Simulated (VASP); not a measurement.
Runs of VASP 6.6.1 on Mg. The structure is that of space group P6/mmm (No. 191), or close to it. The cells are those of the table. This isn't the form of Mg at room conditions, which is hcp.

```csv
task,cell,k mesh,smearing,gap on the mesh (eV),pressure (GPa),relaxed volume (Å³/atom)
single point,"a = 3.094, b = 3.094, c = 3.093 Å, angles 90.0, 90.0, 120.0°, 1 atom",12 × 12 × 12,gaussian 0.1 eV,none,-0.1,-
single point,"a = 3.077, b = 3.077, c = 3.098 Å, angles 90.0, 90.0, 120.0°, 1 atom",6 × 6 × 6,gaussian 0.02 eV,none,-0.1,-
single point,"a = 3.076, b = 3.076, c = 3.097 Å, angles 90.0, 90.0, 120.0°, 1 atom",6 × 6 × 6,gaussian 0.02 eV,none,-0.1,-
relaxation of cell and atoms,"relaxed from a = 3.076, b = 3.076, c = 3.097 Å, angles 90.0, 90.0, 120.0°, 1 atom",12 × 12 × 12,gaussian 0.1 eV,none,0.0,25.54
relaxation of cell and atoms,"relaxed from a = 5.299, b = 5.299, c = 4.997 Å, angles 90.0, 90.0, 120.0°, 1 atom",6 × 6 × 6,gaussian 0.02 eV,none,0.0,(a)
single point,"a = 3.094, b = 3.094, c = 3.093 Å, angles 90.0, 90.0, 120.0°, 1 atom",12 × 12 × 12,methfessel-paxton 0.1 eV,none,-0.1,-
```

Alike in all rows: level PBE; potentials or basis VASP PAW PBE potentials, release 64 (Mg); no spin polarisation; cutoff (eV) 600.

Question: Estimate the missing entries.

Answer: (a) 25.29.

Caveats: some runs use coarse meshes; the volume moved by over 15 % at a fixed basis, so the end points are rough (at least some runs).

A gap of «none» marks levels without a gap at the run's occupations.

Wall times: PBE single point (4 runs), 7.1 to 25 s each; PBE cell relaxation (2 runs), 23 s to 2.6 min each. They ran on one MPI rank of Intel Xeon 8259CL. Launch command: `mpirun -np 1 vasp_std > vasp.out`. This isn't a like-for-like benchmark. The hosts were shared, so the times are rough.
